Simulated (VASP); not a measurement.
Write the native input for VASP 6.6.1 that does the following.

```yaml
Task: single point
Functional: r2SCAN
Potentials_or_basis: VASP PAW PBE potentials, release 64 (Rh_pv)
Cutoff: 520 eV
k_mesh: 15 × 15 × 4
Occupations: fermi-dirac, width 0.05 eV
Spin: collinear spin, ferromagnetic start
Starting_moments: "[1.0, 1.0, 1.0, 1.0] μB"
Dipole_correction: no
Further_INCAR_settings: ALGO = Normal; EDIFF = 1e-06; NBANDS = 42
```

Rh:

```
Rh
1.0
     2.57642    0.00000    0.00000
    -1.28821    2.23124    0.00000
     0.00000    0.00000    8.41427
Rh
4
Direct
  0.00000 0.00000 0.00000
  0.00000 0.00000 0.50000
  0.33333 0.66667 0.25000
  0.66667 0.33333 0.75000
```

This isn't the form of Rh at room conditions, which is fcc.

One way to write it, as run:

POSCAR

```
Rh
1.0
    2.5764167025      0.0000000000      0.0000000000
   -1.2882083512      2.2312423151      0.0000000000
    0.0000000000      0.0000000000      8.4142690272
Rh
4
Direct
    0.0000000000      1.0000000000      0.0000000000
    0.0000000000      1.0000000000      0.5000000000
    0.3333333333      0.6666666667      0.2500000000
    0.6666666667      0.3333333333      0.7500000000
```

INCAR.step1

```
SYSTEM = Rh
PREC = Accurate
ENCUT = 520
ISMEAR = -1
SIGMA = 0.05
LREAL = .False.
LASPH = .True.
NELM = 150
ISPIN = 2
MAGMOM = 1 1 1 1
LMAXMIX = 4
NBANDS = 42
GGA = PE
ALGO = Normal
EDIFF = 1E-4
LWAVE = .True.
LCHARG = .False.
```

INCAR.step2

```
SYSTEM = Rh
PREC = Accurate
ENCUT = 520
EDIFF = 1E-6
ISMEAR = -1
SIGMA = 0.05
LREAL = .False.
LASPH = .True.
NELM = 150
ALGO = Normal
ISIF = 2
LWAVE = .False.
LCHARG = .False.
ISPIN = 2
MAGMOM = 1 1 1 1
LORBIT = 11
LMAXMIX = 4
METAGGA = R2SCAN
LMIXTAU = .True.
NBANDS = 42
ISTART = 1
```

KPOINTS

```
Automatic mesh
0
Gamma
  15 15 4
  0 0 0
```

Potentials or basis: VASP PAW PBE potentials, release 64 (Rh_pv).

The run is started by

```sh
$ cat potpaw_PBE.64/Rh_pv/POTCAR > POTCAR
$ cp INCAR.step1 INCAR
$ mpirun -np 1 vasp_std > vasp.out
$ cp INCAR.step2 INCAR
$ mpirun -np 1 vasp_std > vasp.out
```

Results of the run:

```
Pressure                                              : 51.8 GPa
Band gap on the k mesh                                : zero (filled and empty bands overlap)
Net moment                                            : 0.00 μB per cell
Valence electrons inside the program's atomic spheres : Rh 14.09
```

Caveat: the cell stands under pressure; the PAW data sets were made with another functional, which shifts forces and pressure a little.

Wall time 19 min on 1 thread of Oxide Virtual Turin-like Processor, on a shared host, peak memory 0.3 GiB.
